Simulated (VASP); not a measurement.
A run of VASP 6.6.1:

Contents of INCAR:

```
ALGO     = Normal         # electronic algorithm
EDIFF    = 1E-6           # SCF threshold, eV
ENCUT    = 520            # plane-wave cutoff, eV
GGA      = PE             # functional
ISIF     = 2              # what is computed and relaxed
ISMEAR   = 0              # smearing method
LASPH    = True           # aspherical terms in the spheres
LCHARG   = False          # write CHGCAR
LREAL    = False          # projectors in reciprocal space
LWAVE    = False          # write WAVECAR
NBANDS   = 46             # bands
NELM     = 80             # most SCF steps
PREC     = Accurate       # precision mode
SIGMA    = 0.1            # smearing width, eV
```

File KPOINTS:

```
k-points
0
Gamma
  4 2 2
```

The input POSCAR:

```
Al2GaSb3
1.0
    4.4261720132      0.0002553389      0.0003261861
   -0.0007948647      7.5805791457     -0.0236969845
   -0.0011013347     -0.0335040256     10.7548772456
Al Ga Sb
4 2 6
Direct
   -0.0000080597      0.0004418794      0.2499456092
    0.4999355575      0.5004480512      0.2499546663
    0.5000280633      0.1667010307      0.5838370393
    0.9999588500      0.6667011928      0.5838433253
    1.0000479123      0.3333358882      0.9164959537
    0.4999711338      0.8333278113      0.9164970456
    0.0000058672     -0.0000931737      0.9999683360
    0.5000661450      0.4999077833      0.9999738240
    0.5000140955      0.1666653417      0.3331884428
    0.9999553022      0.6666720758      0.3331948911
    1.0000430632      0.3329430557      0.6665479968
    0.4999820700      0.8329490636      0.6665508698
```

Potentials or basis: VASP PAW PBE potentials, release 64 (Al, Ga_d, Sb).

Launch:

```bash
$ cat potpaw_PBE.64/Al/POTCAR potpaw_PBE.64/Ga_d/POTCAR potpaw_PBE.64/Sb/POTCAR > POTCAR
$ mpirun -np 1 vasp_std > vasp.out
```

Hardware: 1 thread of Oxide Virtual Turin-like Processor (shared host).

Q: Estimate the wall time of this run.

A: Run time: 6.7 min on 1 thread of Oxide Virtual Turin-like Processor, with other jobs on the host, peak memory 0.46 GiB. Counts: scf iterations 14, k points 12.
